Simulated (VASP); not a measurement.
Runs of VASP 6.6.1 on Si7Ge. The structure is that of space group P-43m (No. 215), or close to it. The cells are those of the table. 

```csv
cell,k mesh,gap on the mesh (eV),pressure (GPa),largest force (eV/Å)
"a = 5.523 Å, 8 atoms",4 × 4 × 4,(c),-2.8,0.01
"a = 5.468 Å, 8 atoms",6 × 6 × 6,0.60,-0.2,0.01
"a = 5.576 Å, 8 atoms",4 × 4 × 4,(b),-5.0,0.01
"a = 5.413 Å, 8 atoms",4 × 4 × 4,0.54,(a),0.01
"a = 5.468 Å, 8 atoms",4 × 4 × 4,0.60,-0.2,0.01
"a = 5.357 Å, 8 atoms",4 × 4 × 4,0.47,6.4,-
```

Alike in all rows: task single point; level r2SCAN; potentials or basis VASP PAW PBE potentials, release 64 (Si, Ge_d); no spin polarisation; cutoff (eV) 520; smearing gaussian 0.01 eV.

Problem. Estimate the missing entries.

Solution. (a) 2.9; (b) 0.70; (c) 0.65.

Caveats: the PAW data sets were made with another functional, which shifts forces and pressure a little; the cell stands under tension (at least some runs); the cell stands under pressure (at least some runs).

A k mesh can miss the band edges, and the runs leave out spin-orbit coupling on Ge.

Time and hardware: 6 timed runs behind this (r2SCAN single point; inputs of 8 atoms) needed 85 s to 3 min of wall time each (median 1.8 min), on one MPI rank of AMD EPYC 9R45 (Zen 5). Launch command: `mpirun -np 1 vasp_std > vasp.out`. The hosts were shared with other jobs.
